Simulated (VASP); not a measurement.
# SiAs5 (P-62m) in VASP: further runs

The runs below take SiAs5 through relaxation of cell and atoms, single point, with PBE.

Program: VASP 6.6.1. These are calculated values, not measurements. Logs are shortened: lines on timing, memory, paths and dates and some standing lists are left out, and cuts for length are marked.

## 1. The cell of the first run

The structure is hexagonal, space group P-62m (No. 189). Conventional cell: a = 5.077 Å, b = 5.077 Å, c = 5.251 Å, α = 90.00°, β = 90.00°, γ = 120.00°. Within 3.9 Å of Si (site symmetry -62m) lie 12 As at 2.93 to 3.01 Å. Within 3.3 Å of As (site symmetry m2m) lie 10 As at 2.54 to 3.19 Å and 2 Si at 3.01 Å. Within 3.9 Å of As (site symmetry -6) lie 3 Si at 2.93 Å and 9 As at 2.93 to 3.19 Å.

The cell was generated, and may not be a known phase.

## 2. Relaxation of cell and atoms, PBE

INCAR

```
SYSTEM = SiAs5
  ALGO = Normal
  EDIFF = 1E-7
  EDIFFG = -0.04
  ENCUT = 600
  GGA = PE
  IBRION = 2
  ISIF = 3
  ISMEAR = 0
  LASPH = .TRUE.
  LCHARG = .FALSE.
  LREAL = .FALSE.
  LWAVE = .FALSE.
  NELM = 80
  NSW = 90
  PREC = Accurate
  SIGMA = 0.1
```

KPOINTS

```
k-points
0
G
  6 6 4
  0 0 0
```

POSCAR

```
SiAs5
1.0
    5.0773544717      0.0000000000      0.0000000000
   -2.5386772358      4.3971179565      0.0000000000
    0.0000000000      0.0000000000      5.2511315943
Si As
1 5
Direct
    0.0000000000      0.0000000000      0.5000000000
    0.7116919189      0.0000000000      0.0000000000
    0.0000000000      0.7116919189      0.0000000000
    0.2883080811      0.2883080811      0.0000000000
    0.3333333333      0.6666666667      0.5000000000
    0.6666666667      0.3333333333      0.5000000000
```

Potentials or basis: VASP PAW PBE potentials, release 64 (Si, As).

On the command line:

```bash
> cat potpaw_PBE.64/Si/POTCAR potpaw_PBE.64/As/POTCAR > POTCAR
> mpirun -np 1 vasp_std > vasp.out
```

OUTCAR:

```text
SYSTEM = SiAs5
   EDIFF = 1E-7
   EDIFFG = -0.04
   ENCUT = 600
   GGA = PE
   IBRION = 2
   ISIF = 3
   ISMEAR = 0
   LASPH = .TRUE.
   LREAL = .FALSE.
   NELM = 80
   NSW = 90
   PREC = Accurate

 ion  position               nearest neighbor table
   1  0.000  0.000  0.500-   5 2.93   6 2.93   5 2.93   6 2.93   6 2.93   5 2.93   3 3.01   3 3.01
                             2 3.01   2 3.01   4 3.01   4 3.01
   2  0.712  0.000  0.000-   3 2.54   4 2.54   1 3.01   1 3.01
   3  0.000  0.712  0.000-   2 2.54   4 2.54   1 3.01   1 3.01
   4  0.288  0.288  0.000-   3 2.54   2 2.54   1 3.01   1 3.01
   5  0.333  0.667  0.500-   1 2.93   1 2.93   1 2.93
   6  0.667  0.333  0.500-   1 2.93   1 2.93   1 2.93

  LATTYP: Found a hexagonal cell.
 ALAT       =     5.0773544717
 C/A-ratio  =     1.0342259189

  Lattice vectors:

 A1 = (   5.0773544717,   0.0000000000,   0.0000000000)
 A2 = (  -2.5386772358,   4.3971179565,   0.0000000000)
 A3 = (   0.0000000000,   0.0000000000,   5.2511315943)

Analysis of symmetry for initial positions (statically):
=====================================================================
 Subroutine PRICEL returns:
 Original cell was already a primitive cell.

 Routine SETGRP: Setting up the symmetry group for a
 hexagonal supercell.

 Subroutine GETGRP returns: Found 12 space group operations
 (whereof 12 operations were pure point group operations)
 out of a pool of 24 trial point group operations.

The static configuration has the point symmetry D_3h.

Analysis of symmetry for dynamics (positions and initial velocities):
=====================================================================
 Subroutine PRICEL returns:
 Original cell was already a primitive cell.

 Routine SETGRP: Setting up the symmetry group for a
 hexagonal supercell.

 Subroutine GETGRP returns: Found 12 space group operations
 (whereof 12 operations were pure point group operations)
 out of a pool of 24 trial point group operations.

The dynamic configuration has the point symmetry D_3h.

 Subroutine INISYM returns: Found 12 space group operations
 (whereof 12 operations are pure point group operations),
 and found     1 'primitive' translations

----------------------------------------------------------------------------------------

                                     Primitive cell

  volume of cell :     117.2353

  direct lattice vectors                    reciprocal lattice vectors
     5.077354472  0.000000000  0.000000000     0.196952962  0.113710845  0.000000000
    -2.538677236  4.397117956  0.000000000     0.000000000  0.227421691  0.000000000
     0.000000000  0.000000000  5.251131594     0.000000000  0.000000000  0.190435144

  length of vectors
     5.077354472  5.077354472  5.251131594     0.227421691  0.227421691  0.190435144

  position of ions in fractional coordinates (direct lattice)
     0.000000000  0.000000000  0.500000000
     0.711691919  0.000000000  0.000000000
     1.000000000  0.711691919  0.000000000
     0.288308081  0.288308081  0.000000000
     0.333333333  0.666666667  0.500000000
     0.666666667  0.333333333  0.500000000

  ion indices of the primitive-cell ions
   primitive index   ion index
                 1           1
                 2           2
                 3           3
                 4           4
                 5           5
                 6           6

----------------------------------------------------------------------------------------

 KPOINTS: k-points

Automatic generation of k-mesh.
 Grid dimensions read from file:
 generate k-points for:    6    6    4

 Generating k-lattice:

  Cartesian coordinates                     Fractional coordinates (reciprocal lattice)
     0.032825494  0.018951808  0.000000000     0.166666667  0.000000000  0.000000000
     0.000000000  0.037903615  0.000000000     0.000000000  0.166666667  0.000000000
     0.000000000  0.000000000  0.047608786     0.000000000  0.000000000  0.250000000

  Length of vectors
     0.037903615  0.037903615  0.047608786

  Shift w.r.t. Gamma in fractional coordinates (k-lattice)
     0.000000000  0.000000000  0.000000000

 Subroutine IBZKPT returns following result:
 ===========================================

 Found     21 irreducible k-points:

 Following reciprocal coordinates:
            Coordinates               Weight
  0.000000  0.000000  0.000000      1.000000
  0.166667 -0.000000  0.000000      6.000000
  0.333333 -0.000000  0.000000      6.000000
  0.500000 -0.000000  0.000000      3.000000
  0.166667  0.166667  0.000000      6.000000
  0.333333  0.166667  0.000000     12.000000
[... 13 lines left out ...]
  0.333333  0.166667  0.500000     12.000000
  0.333333  0.333333  0.500000      2.000000
   k-points           NKPTS =     21   k-points in BZ     NKDIM =     21   number of bands    NBANDS=     18
   number of dos      NEDOS =    301   number of ions     NIONS =      6
   total plane-waves  NPLWV =  74088
[... 35 lines left out ...]
     AMIX_MAG =   1.60;   BMIX_MAG =  1.00
  volume/ion in A,a.u.               =      19.54       131.86
  Fermi-wavevector in a.u.,A,eV,Ry     =   1.027672  1.942019 14.369255  1.056110
  Thomas-Fermi vector in A             =   2.161629
   LORBIT       =      0    0 simple, 1 ext, 2 COOP (PROOUT), +10 PAW based schemes
   GGA     = PE    functional components
   LHFCALC =     F    Hartree Fock is set to
   AEXX    =    0.0000 exact exchange contribution
   IVDW    =     0    specifies the selected vdW correction
   LEPSILON=     F    determine dielectric tensor
   LRPA    =     F    only Hartree local field effects (RPA)
 conjugate gradient relaxation of ions
 non-spin polarized calculation
 Gauss-broadening in eV      SIGMA  =   0.10
  energy-cutoff  :      600.00
  volume of cell :      117.24
 maximum number of plane-waves:      3939
 NGX is ok and might be reduce to    42

--------------------------------------- Ionic step        1  -------------------------------------------

 number of electron      28.9999998 magnetization

 Free energy of the ion-electron system (eV)
  ---------------------------------------------------
  ext. energy  EPLUGINS =         0.00000000
  ---------------------------------------------------
  free energy    TOTEN  =       -25.80566513 eV

  energy without entropy =      -25.78935792  energy(sigma->0) =      -25.79751152

------------------------ aborting loop because EDIFF is reached ----------------------------------------

  FORCE on cell =-STRESS in cart. coord.  units (eV):
  Direction    XX          YY          ZZ          XY          YZ          ZX
  --------------------------------------------------------------------------------------
  -------------------------------------------------------------------------------------
  Total        0.6079381      0.6079381     -0.4177430      0.0000000     -0.0000000      0.0000000
  in kB        8.3082861      8.3082861     -5.7090167      0.0000000     -0.0000000      0.0000000
  external PRESSURE =       3.6358519 kB  Pullay stress =       0.0000000 kB

 VOLUME and BASIS-vectors are now :
 -----------------------------------------------------------------------------
  energy-cutoff  :      600.00
  volume of cell :      117.24
      direct lattice vectors                 reciprocal lattice vectors
     5.077354472  0.000000000  0.000000000     0.196952962  0.113710845  0.000000000
    -2.538677236  4.397117956  0.000000000     0.000000000  0.227421691  0.000000000
     0.000000000  0.000000000  5.251131594     0.000000000  0.000000000  0.190435144
[... 201 lines left out ...]
 POSITION                                       TOTAL-FORCE (eV/Angst)
 -----------------------------------------------------------------------------------
      5.09425      0.00000      2.56595         0.000000      0.000000      0.000000
      3.58420      0.00000      5.13191        -0.068913     -0.000000      0.000000
     -1.79210      3.10401     -0.00000         0.034456     -0.059680      0.000000
      0.75503      1.30774     -0.00000         0.034456      0.059680     -0.000000
     -0.00000      2.94117      2.56595         0.000000     -0.000000      0.000000
      2.54713      1.47058      2.56595         0.000000     -0.000000      0.000000
 -----------------------------------------------------------------------------------
    total drift:                               -0.000000     -0.000000      0.000000

  FREE ENERGIE OF THE ION-ELECTRON SYSTEM (eV)
  ---------------------------------------------------
  free  energy   TOTEN  =       -25.8265137899 eV

  energy  without entropy=      -25.8080582648  energy(sigma->0) =      -25.81728603

--------------------------------------- Ionic step        7  -------------------------------------------

 number of electron      28.9999996 magnetization

 Free energy of the ion-electron system (eV)
  ---------------------------------------------------
  ext. energy  EPLUGINS =         0.00000000
  ---------------------------------------------------
  free energy    TOTEN  =       -25.82765749 eV

  energy without entropy =      -25.80902373  energy(sigma->0) =      -25.81834061

 E-fermi :   6.4556     XC(G=0): -10.5916

 val. band max:        6.4434044129   @ k =   0.5000  -0.0000   0.0000
 cond. band min:       6.4670697939   @ k =   0.5000  -0.0000   0.2500
 fundamental gap:      0.0236653811
 Fermi energy:         6.4556014540

 k-point     1 :       0.0000    0.0000    0.0000
  band No.  band energies     occupation
      1      -8.3725      2.00000
      2      -4.9620      2.00000
      3      -2.6258      2.00000
      4      -2.6258      2.00000
      5      -2.5343      2.00000
      6      -0.1423      2.00000
[... 10 lines left out ...]
     17       5.8752      2.00000
     18       6.1779      1.99991
[... 440 lines left out ...]
 POSITION                                       TOTAL-FORCE (eV/Angst)
 -----------------------------------------------------------------------------------
     -0.00000      0.00000      2.56679         0.000000      0.000000      0.000000
      3.57677      0.00000     -0.00000        -0.032054     -0.000000      0.000000
     -1.78838      3.09757      5.13358         0.016027     -0.027760      0.000000
      0.75866      1.31403     -0.00000         0.016027      0.027760     -0.000000
     -0.00000      2.94107      2.56679         0.000000      0.000000      0.000000
      2.54704      1.47054      2.56679         0.000000      0.000000      0.000000
 -----------------------------------------------------------------------------------
    total drift:                               -0.000000     -0.000000     -0.000000

  FREE ENERGIE OF THE ION-ELECTRON SYSTEM (eV)
  ---------------------------------------------------
  free  energy   TOTEN  =       -25.8276574944 eV

  energy  without entropy=      -25.8090237320  energy(sigma->0) =      -25.81834061

 reached required accuracy - stopping structural energy minimisation
```

Wall time 2.4 min (1 thread of Intel Xeon 6975P-C (Granite Rapids), shared host); peak memory 0.28 GiB.

What came out:

```
Free energy                           : -25.8277 eV
Relaxed volume                        : 19.23 Å³/atom
Relaxed cell                          : a = 5.094 Å, b = 5.094 Å, c = 5.134 Å, α = 90.00°, β = 90.00°, γ = 120.00°
Space group after relaxing (to 0.1 Å) : P-62m (No. 189)
Energy gained by relaxing             : 3.7 meV/atom
Ionic steps                           : 7
Pressure after relaxing               : 0.0 GPa
Largest force after relaxing          : 0.032 eV/Å
```

Forces in eV/Å, atoms in the order of the input:
```
Si   0.000  0.000  0.000
As  -0.032  0.000  0.000
As   0.016 -0.028  0.000
As   0.016  0.028  0.000
As   0.000  0.000  0.000
As   0.000  0.000  0.000
```

The path:
| step | energy change (eV) | largest force (eV/Å) | pressure (GPa) | volume (Å³) |
| --- | --- | --- | --- | --- |
| 1 | 0.0000 | 0.2467 | 0.36 | 117.24 |
| 2 | -0.0097 | 0.1149 | -0.60 | 117.99 |
| 3 | -0.0101 | 0.0792 | -0.85 | 118.19 |
| 4 | -0.0177 | 0.0634 | -0.45 | 116.95 |
| 5 | -0.0207 | 0.0660 | 0.03 | 115.65 |
| 6 | -0.0208 | 0.0689 | 0.15 | 115.34 |
| 7 | -0.0220 | 0.0321 | -0.01 | 115.37 |

Final structure:
```
CELL_PARAMETERS angstrom
5.09408 0.00000 0.00000
-2.54704 4.41161 0.00000
0.00000 0.00000 5.13358
ATOMIC_POSITIONS crystal
Si 0.00000 0.00000 0.50000
As 0.70214 0.00000 0.00000
As 0.00000 0.70214 0.00000
As 0.29786 0.29786 0.00000
As 0.33333 0.66667 0.50000
As 0.66667 0.33333 0.50000
```

Levels at points of the mesh, in eV from the Fermi level:
| k point | band 12 | band 13 | band 14 | band 15 | band 16 | band 17 | band 18 |
| --- | --- | --- | --- | --- | --- | --- | --- |
| (0.00, 0.00, 0.00) | -2.41 | -1.50 | -1.47 | -1.47 | -0.58 | -0.58 | -0.28 |
| (0.50, 0.00, 0.00) | -1.89 | -1.21 | -0.77 | -0.01 | 0.02 | 1.26 | 2.36 |
| (0.00, 0.00, 0.50) | -3.49 | -3.35 | -3.35 | -1.29 | -1.27 | 2.99 | 2.99 |
| (0.50, 0.00, 0.50) | -0.31 | -0.30 | -0.27 | 0.51 | 0.73 | 1.48 | 1.60 |

Caveat: the highest band is partly filled, so the run has too few bands.

## 3. Single point, PBE

This run uses another cell than the first one, of 19.39 Å³/atom.

INCAR

```
  ALGO = Normal
  EDIFF = 1E-6
  ENCUT = 520
  GGA = PE
  ISIF = 2
  ISMEAR = 0
  LASPH = T
  LCHARG = F
  LREAL = F
  LWAVE = F
  NBANDS = 24
  NELM = 100
  PREC = Accurate
  SIGMA = 0.1
```

KPOINTS

```
k-points
0
Gamma
  12 12 8
```

POSCAR

```
SiAs5
1.0
    5.1336420955      0.0000000000      0.0000000000
   -2.5668210478      4.4458644686      0.0000000000
    0.0000000000      0.0000000000      5.0962629808
Si As
1 5
Direct
    0.0000000000      0.0000000000      0.5000000000
    0.7104102070      0.0000000000      0.0000000000
    0.0000000000      0.7104102070      0.0000000000
    0.2895897930      0.2895897930      0.0000000000
    0.3333333333      0.6666666667      0.5000000000
    0.6666666667      0.3333333333      0.5000000000
```

Potentials or basis: VASP PAW PBE potentials, release 64 (Si, As).

On the command line:

```bash
> cat potpaw_PBE.64/Si/POTCAR potpaw_PBE.64/As/POTCAR > POTCAR
> mpirun -np 1 vasp_std > vasp.out
```

It took 76 s on 1 thread of Intel Xeon 6975P-C (Granite Rapids), shared host; peak memory 0.38 GiB.

Results (log left out):

```
Free energy            : -25.8087 eV
Pressure               : 0.1 GPa
Largest force          : 0.041 eV/Å
Band gap on the k mesh : zero (an odd number of electrons rules out a gap without spin polarisation)
```

Forces on the atoms (eV/Å):
```
Si   0.000  0.000  0.000
As  -0.041  0.000  0.000
As   0.020 -0.035  0.000
As   0.020  0.035  0.000
As   0.000  0.000  0.000
As   0.000  0.000  0.000
```

Stress tensor (GPa, compression positive):
```
0.14 0.00 0.00
0.00 0.14 0.00
0.00 0.00 0.05
```

Levels at points of the mesh, in eV from the Fermi level:
| k point | band 12 | band 13 | band 14 | band 15 | band 16 | band 17 | band 18 | band 19 |
| --- | --- | --- | --- | --- | --- | --- | --- | --- |
| (0.00, 0.00, 0.00) | -2.32 | -1.42 | -1.42 | -1.14 | -0.64 | -0.64 | -0.47 | -0.28 |
| (0.50, 0.00, 0.00) | -2.06 | -1.29 | -0.93 | -0.07 | -0.02 | 1.14 | 2.26 | 2.40 |
| (0.00, 0.00, 0.50) | -3.36 | -3.36 | -3.28 | -1.13 | -1.10 | 3.06 | 3.06 | 3.18 |
| (0.50, 0.00, 0.50) | -0.52 | -0.43 | -0.27 | 0.56 | 0.73 | 1.40 | 1.71 | 1.78 |

Caveat: an odd number of electrons without spin polarisation forces a metal; a magnetic or distorted state may lie lower.

## 4. Relaxation of cell and atoms, PBE

This run uses another cell than the first one, of 19.12 Å³/atom.

INCAR

```
  PREC = Accurate
  ENCUT = 600
  EDIFF = 1E-7
  ISMEAR = 0
  SIGMA = 0.1
  LREAL = F
  LASPH = T
  NELM = 60
  ALGO = Normal
  ISIF = 3
  LWAVE = F
  LCHARG = F
  GGA = PE
  IBRION = 2
  NSW = 100
  EDIFFG = -0.01
```

KPOINTS

```
regular mesh
0
Gamma
  12 12 8
```

POSCAR

```
SiAs5
1.0
    5.0881908949      0.0000000000      0.0000000000
   -2.5440954475      4.4065025743      0.0000000000
    0.0000000000      0.0000000000      5.1164498991
Si As
1 5
Direct
    0.0000000000      0.0000000000      0.5000000000
    0.6986460545      0.0000000000      0.0000000000
    0.0000000000      0.6986460545      0.0000000000
    0.3013539455      0.3013539455      0.0000000000
    0.3333333333      0.6666666667      0.5000000000
    0.6666666667      0.3333333333      0.5000000000
```

On the command line:

```bash
> cat potpaw_PBE.64/Si/POTCAR potpaw_PBE.64/As/POTCAR > POTCAR
> mpirun -np 1 vasp_std > vasp.out
```

It took 7.3 min on 1 thread of Intel Xeon 6975P-C (Granite Rapids), shared host; peak memory 0.42 GiB.

It converged, with:

| Property | Result |
| --- | --- |
| Free energy | -25.8086 eV |
| Relaxed volume | 19.39 Å³/atom |
| Relaxed cell | a = 5.136 Å, b = 5.136 Å, c = 5.093 Å, α = 90.00°, β = 90.00°, γ = 120.00° |
| Space group after relaxing (to 0.1 Å) | P-62m (No. 189) |
| Energy gained by relaxing | 4.3 meV/atom |
| Ionic steps | 8 |
| Pressure after relaxing | 0.0 GPa |

Forces on the atoms (eV/Å):
```
Si   0.000  0.000  0.000
As  -0.003  0.000  0.000
As   0.001 -0.003  0.000
As   0.001  0.003  0.000
As   0.000  0.000  0.000
As   0.000  0.000  0.000
```

Step by step:
```
step  energy change (eV)  largest force (eV/Å)  pressure (GPa)  volume (Å³)
   1              0.0000                0.2507           -0.08       114.72
   2             -0.0106                0.1891            0.19       114.56
   3             -0.0181                0.0766            0.70       114.29
   4             -0.0237                0.0745           -0.14       116.01
   5             -0.0237                0.0742           -0.24       116.22
   6             -0.0255                0.0113            0.02       116.31
   7             -0.0255                0.0090            0.01       116.31
   8             -0.0256                0.0030           -0.02       116.34
```

Final structure:
```yaml
crystal:
  lattice:
    - [5.13568, 0.00000, 0.00000]
    - [-2.56784, 4.44763, 0.00000]
    - [0.00000, 0.00000, 5.09328]
  atoms:
    - { symbol: Si, position: [0.00000, 0.00000, 0.50000] }
    - { symbol: As, position: [0.70964, 0.00000, 0.00000] }
    - { symbol: As, position: [0.00000, 0.70964, 0.00000] }
    - { symbol: As, position: [0.29036, 0.29036, 0.00000] }
    - { symbol: As, position: [0.33333, 0.66667, 0.50000] }
    - { symbol: As, position: [0.66667, 0.33333, 0.50000] }
```

Levels at points of the mesh, in eV from the Fermi level:
| k point | band 11 | band 12 | band 13 | band 14 | band 15 | band 16 | band 17 | band 18 |
| --- | --- | --- | --- | --- | --- | --- | --- | --- |
| (0.00, 0.00, 0.00) | -2.32 | -2.32 | -1.41 | -1.41 | -1.17 | -0.64 | -0.64 | -0.47 |
| (0.50, 0.00, 0.00) | -2.14 | -2.07 | -1.30 | -0.93 | -0.07 | -0.03 | 1.13 | 2.26 |
| (0.00, 0.00, 0.50) | -3.74 | -3.36 | -3.36 | -3.31 | -1.12 | -1.09 | 3.06 | 3.06 |
| (0.50, 0.00, 0.50) | -1.42 | -0.51 | -0.43 | -0.26 | 0.57 | 0.72 | 1.40 | 1.71 |

Caveat: the highest band is partly filled, so the run has too few bands.

## 5. The runs side by side

```csv
task,cell,k mesh,cutoff (eV),pressure (GPa),relaxed volume (Å³/atom),largest force (eV/Å)
relaxation of cell and atoms,"relaxed from a = 5.077, b = 5.077, c = 5.251 Å, angles 90.0, 90.0, 120.0°, 6 atoms, atomic positions A",6 × 6 × 4,600,0.0,19.23,0.03
single point,"a = 5.134, b = 5.134, c = 5.096 Å, angles 90.0, 90.0, 120.0°, 6 atoms, atomic positions B",12 × 12 × 8,520,0.1,-,0.04
relaxation of cell and atoms,"relaxed from a = 5.088, b = 5.088, c = 5.116 Å, angles 90.0, 90.0, 120.0°, 6 atoms, atomic positions C",12 × 12 × 8,600,0.0,19.39,-
```

Alike in all rows: level PBE; potentials or basis VASP PAW PBE potentials, release 64 (Si, As); no spin polarisation; smearing gaussian 0.1 eV.

Caveats: the highest band is partly filled, so the run has too few bands (at least some runs); an odd number of electrons without spin polarisation forces a metal (at least some runs); a magnetic or distorted state may lie lower (at least some runs).

Absolute energies hang on the potentials; compare differences alone.
